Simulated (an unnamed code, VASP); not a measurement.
# Two plane-wave programs on TiC2

The input POSCAR:

```
TiC2
1.0
    0.0000000000      3.4191742631      3.4191742631
    3.4191742631      0.0000000000      3.4191742631
    3.4191742631      3.4191742631      0.0000000000
Ti C
2 4
Direct
    0.5000000000      0.5000000000      0.5000000000
    0.7500000000      0.7500000000      0.7500000000
    0.6250000000      0.6250000000      0.6250000000
    0.1250000000      0.6250000000      0.6250000000
    0.6250000000      0.6250000000      0.1250000000
    0.6250000000      0.1250000000      0.6250000000
```

Contents of INCAR.step1:

```
SYSTEM = TiC2
ALGO = Normal
EDIFF = 1E-4
ENCUT = 600
GGA = PE
ISMEAR = 0
LASPH = .TRUE.
LCHARG = .FALSE.
LREAL = .FALSE.
LWAVE = .TRUE.
NELM = 100
PREC = Accurate
SIGMA = 0.1
```

Contents of INCAR.step2:

```
SYSTEM = TiC2
ALGO = Normal
EDIFF = 1E-7
EDIFFG = -0.04
ENCUT = 600
IBRION = 2
ISIF = 3
ISMEAR = 0
ISTART = 1
LASPH = .TRUE.
LCHARG = .FALSE.
LMIXTAU = .TRUE.
LREAL = .FALSE.
LWAVE = .FALSE.
METAGGA = R2SCAN
NELM = 100
NSW = 90
PREC = Accurate
SIGMA = 0.1
```

The input KPOINTS:

```
k-points
0
G
  4 4 4
  0 0 0
```

Input for the unnamed code:

```yaml
crystal:
  lattice:
    - [0.0, 3.4191742631, 3.4191742631]
    - [3.4191742631, 0.0, 3.4191742631]
    - [3.4191742631, 3.4191742631, 0.0]
  atoms:
    - { symbol: Ti, position: [0.5, 0.5, 0.5] }
    - { symbol: Ti, position: [0.75, 0.75, 0.75] }
    - { symbol: C, position: [0.625, 0.625, 0.625] }
    - { symbol: C, position: [0.125, 0.625, 0.625] }
    - { symbol: C, position: [0.625, 0.625, 0.125] }
    - { symbol: C, position: [0.625, 0.125, 0.625] }
basis:
  ecutwfc: 500
kpoints:
  mp_grid: { grid: [4, 4, 4] }
hamiltonian:
  xc: r2scan
scf:
  occupations: { method: gaussian, width: 0.1 }
  lower_state_search: "off"
output:
  forces: true
  stress: true
  eigenvalues: true
relax:
  adjacent_minimum: "off"
  f_tol: 0.04
  max_steps: 70
  cell: { stress_tol: 0.4 }
```

Alike in both runs: task relaxation of cell and atoms; functional r2SCAN; k mesh 4 × 4 × 4; occupations gaussian, width 0.1 eV; no spin polarisation.

|  | VASP | unnamed code |
| --- | --- | --- |
| version | VASP 6.6.1 | unnamed code |
| potentials or method | VASP PAW PBE potentials, release 64 (Ti_sv, C), cutoff 600 eV | scalar-relativistic, plane waves, PAW |
| valence electrons in the cell | 40 | 40 |

VASP gave:

```
gap on the k mesh at the Fermi level, each at its own relaxed structure (eV) : none
relaxed volume (Å³/atom)                                                     : 31.96
relaxed cell length with the largest relative difference (Å)                 : 6.472
```

Q: What did the unnamed code give for the same quantities?

A: gap on the k mesh at the Fermi level, each at its own relaxed structure (eV): none; relaxed volume (Å³/atom): 33.27; relaxed cell length with the largest relative difference (Å): 6.560.

VASP's potentials were made for PBE, not for r2SCAN. A gap of «none» marks a metal or a gap that the smearing closes.

The k mesh is coarse, so the values compare programs but aren't converged. Noted on VASP's run: the volume moved by over 15 %.

Time and hardware:

|  | unnamed code | VASP |
| --- | --- | --- |
| wall time | 45 s | not given |
| run on | 1 thread | 1 core |
| processor | Intel Xeon 6975P-C (Granite Rapids) | Intel Xeon Platinum 8375C (Ice Lake) |
| launch command | `dft run input.yaml --threads 1 --pin off --max-ram 2560MiB --backend cpu --events-out ev --progress --plain --runs-dir out` | `mpirun -np 1 vasp_std > vasp.out` |

Each time is that of a single run on a host shared with other jobs, which can slow it. The unnamed code's time covers its whole relaxation, of 12 steps. The unnamed code was a development build. These times show the scale of the cost.
